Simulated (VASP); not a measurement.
# TePb (Fm-3m) in VASP: elastic constants with r2SCAN

Aim: the elastic constants of TePb with r2SCAN.

Everything below comes from runs of VASP 6.6.1. Logs are shortened: lines on timing, memory, paths and dates and some standing lists are left out, and cuts for length are marked.

**1. The cell of the first run**

It takes space group Fm-3m (No. 225, cubic). Conventional cell: a = 6.487 Å, b = 6.487 Å, c = 6.487 Å, α = 90.00°, β = 90.00°, γ = 90.00°. Within 4.3 Å of Te (site symmetry m-3m) lie 6 Pb at 3.24 Å. Pb (site symmetry m-3m) has 6 Te at 3.24 Å within 4.3 Å.

**2. Elastic constants, r2SCAN**

INCAR

```
PREC = Accurate
ENCUT = 600
EDIFF = 1E-8
ISMEAR = 0
SIGMA = 0.01
LREAL = F
LASPH = T
NELM = 80
ALGO = Normal
ISIF = 3
LWAVE = F
LCHARG = F
METAGGA = R2SCAN
LMIXTAU = T
NBANDS = 17
IBRION = 6
NFREE = 2
POTIM = 0.015
NSW = 1
```

KPOINTS

```
regular mesh
0
Gamma
  6 6 6
```

POSCAR

```
TePb
1.0
    0.0000000000      3.2436849825      3.2436849825
    3.2436849825      0.0000000000      3.2436849825
    3.2436849825      3.2436849825      0.0000000000
Te Pb
1 1
Direct
    0.5000000000      0.5000000000      0.5000000000
    0.0000000000      0.0000000000      0.0000000000
```

Potentials or basis: VASP PAW PBE potentials, release 64 (Te, Pb_d).

On the command line:

```sh
$ cat potpaw_PBE.64/Te/POTCAR potpaw_PBE.64/Pb_d/POTCAR > POTCAR
$ mpirun -np 1 vasp_std > vasp.out
```

OUTCAR:

```text
PREC = Accurate
   ENCUT = 600
   EDIFF = 1E-8
   ISMEAR = 0
   LREAL = F
   LASPH = T
   NELM = 80
   ISIF = 3
   METAGGA = R2SCAN
   IBRION = 6
   NFREE = 2
   POTIM = 0.015
   NSW = 1

 ion  position               nearest neighbor table
   1  0.500  0.500  0.500-   2 3.24   2 3.24   2 3.24   2 3.24   2 3.24   2 3.24
   2  0.000  0.000  0.000-   1 3.24   1 3.24   1 3.24   1 3.24   1 3.24   1 3.24

  LATTYP: Found a face centered cubic cell.
 ALAT       =     6.4873699650

  Lattice vectors:

 A1 = (   0.0000000000,   3.2436849825,   3.2436849825)
 A2 = (   3.2436849825,   0.0000000000,   3.2436849825)
 A3 = (   3.2436849825,   3.2436849825,   0.0000000000)

Analysis of symmetry for initial positions (statically):
=====================================================================
 Subroutine PRICEL returns:
 Original cell was already a primitive cell.

 Routine SETGRP: Setting up the symmetry group for a
 face centered cubic supercell.

 Subroutine GETGRP returns: Found 48 space group operations
 (whereof 48 operations were pure point group operations)
 out of a pool of 48 trial point group operations.

The static configuration has the point symmetry O_h .

Analysis of symmetry for dynamics (positions and initial velocities):
=====================================================================
 Subroutine PRICEL returns:
 Original cell was already a primitive cell.

 Routine SETGRP: Setting up the symmetry group for a
 face centered cubic supercell.

 Subroutine GETGRP returns: Found 48 space group operations
 (whereof 48 operations were pure point group operations)
 out of a pool of 48 trial point group operations.

The dynamic configuration has the point symmetry O_h .

 Subroutine INISYM returns: Found 48 space group operations
 (whereof 48 operations are pure point group operations),
 and found     1 'primitive' translations

----------------------------------------------------------------------------------------

                                     Primitive cell

  volume of cell :      68.2568

  direct lattice vectors                    reciprocal lattice vectors
     0.000000000  3.243684983  3.243684983    -0.154145672  0.154145672  0.154145672
     3.243684983  0.000000000  3.243684983     0.154145672 -0.154145672  0.154145672
     3.243684983  3.243684983  0.000000000     0.154145672  0.154145672 -0.154145672

  length of vectors
     4.587263294  4.587263294  4.587263294     0.266988135  0.266988135  0.266988135

  position of ions in fractional coordinates (direct lattice)
     0.500000000  0.500000000  0.500000000
     0.000000000  0.000000000  0.000000000

  ion indices of the primitive-cell ions
   primitive index   ion index
                 1           1
                 2           2

----------------------------------------------------------------------------------------

 KPOINTS: regular mesh

Automatic generation of k-mesh.
 Grid dimensions read from file:
 generate k-points for:    6    6    6

 Generating k-lattice:
[... 86 lines left out ...]
 Gauss-broadening in eV      SIGMA  =   0.01
  energy-cutoff  :      600.00
  volume of cell :       68.26
 maximum number of plane-waves:      2301
 NGX is ok and might be reduce to    40
   NGX = 19   NGY = 19   NGZ = 19

--------------------------------------- Ionic step        1  -------------------------------------------

 number of electron      19.9999999 magnetization

 Free energy of the ion-electron system (eV)
  ---------------------------------------------------
  ext. energy  EPLUGINS =         0.00000000
  ---------------------------------------------------
  free energy    TOTEN  =       -82.70202037 eV

  energy without entropy =      -82.70202037  energy(sigma->0) =      -82.70202037

------------------------ aborting loop because EDIFF is reached ----------------------------------------

  FORCE on cell =-STRESS in cart. coord.  units (eV):
  Direction    XX          YY          ZZ          XY          YZ          ZX
  --------------------------------------------------------------------------------------
  -------------------------------------------------------------------------------------
  Total        0.4276497      0.4276497      0.4276497      0.0000000      0.0000000     -0.0000000
  in kB       10.0381279     10.0381279     10.0381279      0.0000000      0.0000000     -0.0000000
  external PRESSURE =      10.0381279 kB  Pullay stress =       0.0000000 kB
[... 89 lines left out ...]
  FREE ENERGIE OF THE ION-ELECTRON SYSTEM (eV)
  ---------------------------------------------------
  free  energy   TOTEN  =       -82.6891510337 eV

  energy  without entropy=      -82.6891510337  energy(sigma->0) =      -82.68915103

[... ionic steps 4 to 14 ...]

--------------------------------------- Ionic step       15  -------------------------------------------

 number of electron      19.9999999 magnetization

------------------------ aborting loop because EDIFF is reached ----------------------------------------
[... 67 lines left out ...]
--------------------------------------- Ionic step       17  -------------------------------------------

 number of electron      19.9999999 magnetization

 Free energy of the ion-electron system (eV)
  ---------------------------------------------------
  ext. energy  EPLUGINS =         0.00000000
  ---------------------------------------------------
  free energy    TOTEN  =       -82.70199845 eV

  energy without entropy =      -82.70199845  energy(sigma->0) =      -82.70199845

 E-fermi :   5.4869     XC(G=0):  -9.7593

 val. band max:        5.3594694122   @ k =   0.5000   0.0000   0.0000
 cond. band min:       6.4076608324   @ k =   0.5000   0.0000   0.0000
 fundamental gap:      1.0481914202
 Fermi energy:         5.4869268621

 k-point     1 :       0.0000    0.0000    0.0000
  band No.  band energies     occupation
      1     -11.9971      2.00000
      2     -11.9971      2.00000
      3     -11.9860      2.00000
      4     -11.9859      2.00000
      5     -11.9859      2.00000
      6      -7.0571      2.00000
[... 457 lines left out ...]
      4     -11.9719      2.00000
      5     -11.9670      2.00000
      6      -5.2698      2.00000
[... 9 lines left out ...]
     16      14.2366      0.00000
     17      16.2638      0.00000

 [... further k-points ...]
[... 5 lines left out ...]
  --------------------------------------------------------------------------------------
  -------------------------------------------------------------------------------------
  Total        0.4311139      0.4277275      0.4277275      0.0000000      0.0000000      0.0000000
  in kB       10.1194432     10.0399556     10.0399556      0.0000000      0.0000000      0.0000000
  external PRESSURE =      10.0664515 kB  Pullay stress =       0.0000000 kB
[... 17 lines left out ...]
  FREE ENERGIE OF THE ION-ELECTRON SYSTEM (eV)
  ---------------------------------------------------
  free  energy   TOTEN  =       -82.7019984494 eV

  energy  without entropy=      -82.7019984494  energy(sigma->0) =      -82.70199845

 INTERNAL STRAIN TENSORS FROM STRAINED CELLS
 ============================================

 INTERNAL STRAIN TENSOR FOR ION    1 for displacements in x,y,z  (eV/Angst):
          X           Y           Z          XY          YZ          ZX
  --------------------------------------------------------------------------------
  x    -0.00000    -0.00000     0.00000    -0.00000     0.00000     0.00000
  y    -0.00000     0.00000    -0.00000     0.00000    -0.00000    -0.00000
  z    -0.00000     0.00000     0.00000    -0.00000     0.00000    -0.00000

 INTERNAL STRAIN TENSORS FROM DISPLACED ATOMS
 ============================================

 INTERNAL STRAIN TENSOR FOR ION    1 for displacements in x,y,z  (eV/Angst):
          X           Y           Z          XY          YZ          ZX
  --------------------------------------------------------------------------------
  x     0.00000     0.00000     0.00000     0.00000     0.00000     0.00000
  y     0.00000     0.00000     0.00000     0.00000     0.00000     0.00000
  z     0.00000     0.00000     0.00000     0.00000     0.00000     0.00000

 INTERNAL STRAIN TENSOR FOR ION    2 for displacements in x,y,z  (eV/Angst):
          X           Y           Z          XY          YZ          ZX
  --------------------------------------------------------------------------------
  x     0.00000     0.00000     0.00000     0.00000     0.00000     0.00000
  y     0.00000     0.00000     0.00000     0.00000     0.00000     0.00000
  z     0.00000     0.00000     0.00000     0.00000     0.00000     0.00000

 Eigenvectors and eigenvalues of the dynamical matrix
 ----------------------------------------------------

   1 f  =    0.784324 THz     4.928056 2PiTHz   26.162247 cm-1     3.243704 meV
             X         Y         Z           dx          dy          dz
      3.243685  3.243685  3.243685     0.000000    0.786640    0.000000
      0.000000  0.000000  0.000000     0.000000   -0.617412    0.000000
[... 21 lines left out ...]
   6 f/i=    0.000060 THz     0.000377 2PiTHz    0.002003 cm-1     0.000248 meV
             X         Y         Z           dx          dy          dz
      3.243685  3.243685  3.243685     0.000000    0.000000   -0.617412
      0.000000  0.000000  0.000000     0.000000    0.000000   -0.786640

--------------------------------------------------------------------------------------------------------

 ELASTIC MODULI CONTR FROM IONIC RELAXATION (kBar)
 Direction    XX          YY          ZZ          XY          YZ          ZX
 --------------------------------------------------------------------------------
 XX           0.0000      0.0000      0.0000      0.0000      0.0000      0.0000
 YY           0.0000      0.0000      0.0000      0.0000      0.0000      0.0000
 ZZ           0.0000      0.0000      0.0000      0.0000      0.0000      0.0000
 XY           0.0000      0.0000      0.0000      0.0000      0.0000      0.0000
 YZ           0.0000      0.0000      0.0000      0.0000      0.0000      0.0000
 ZX           0.0000      0.0000      0.0000      0.0000      0.0000      0.0000
 --------------------------------------------------------------------------------

 TOTAL ELASTIC MODULI (kBar)
 Direction    XX          YY          ZZ          XY          YZ          ZX
 --------------------------------------------------------------------------------
 XX        1259.9099     61.4664     61.4664      0.0000      0.0000     -0.0000
 YY          61.4664   1259.9099     61.4664     -0.0000      0.0000     -0.0000
 ZZ          61.4664     61.4664   1259.9099      0.0000      0.0000     -0.0000
 XY           0.0000     -0.0000      0.0000    153.9820      0.0000      0.0000
 YZ           0.0000      0.0000      0.0000      0.0000    153.9820     -0.0000
 ZX          -0.0000     -0.0000     -0.0000      0.0000     -0.0000    153.9820
 --------------------------------------------------------------------------------
```

Wall time 1.7 h (1 thread of Oxide Virtual Turin-like, shared host); peak memory 0.37 GiB.

What came out:

```
Elastic constants C11, C12, C44                         : 127, 7, 15 GPa
Voigt bulk modulus                                      : 47 GPa
Highest phonon frequency at Γ, LO-TO splitting left out : 26 cm⁻¹
```

Phonon frequencies in cm⁻¹ (negative: imaginary):
| q point | frequencies |
| --- | --- |
| (0.000, 0.000, 0.000) | 0 0 0 26 26 26 |

Elastic tensor in Voigt notation (GPa, in the Cartesian axes of the cell as first typed):
```
127   7   7   0   0   0
  7 127   7   0   0   0
  7   7 127   0   0   0
  0   0   0  15   0   0
  0   0   0   0  15   0
  0   0   0   0   0  15
```

Clamped-ion elastic tensor (GPa):
```
127   7   7   0   0   0
  7 127   7   0   0   0
  7   7 127   0   0   0
  0   0   0  15   0   0
  0   0   0   0  15   0
  0   0   0   0   0  15
```

On the elastic constants: the cell is under a pressure of 1.0 GPa, the mean of the first three numbers on the first "in kB" line of OUTCAR. By the convention of its IBRION = 6 tables, VASP leaves the pressure out of the nine constants of the upper-left block (C11, C12, …, C33). The slopes of stress against strain, which give the moduli and decide stability, include it. So 1.0 GPa was added to those nine, and the others, such as C44, are unchanged. That makes C11 127 GPa in place of 126, and the Voigt bulk modulus 47 GPa in place of 46. The table in the OUTCAR excerpt is as VASP printed it.

Caveat: the cell is under stress, which shifts elastic constants; the PAW data sets were made with another functional, which shifts forces and pressure a little; spin-orbit coupling is left out, which moves the levels of the heavy elements.
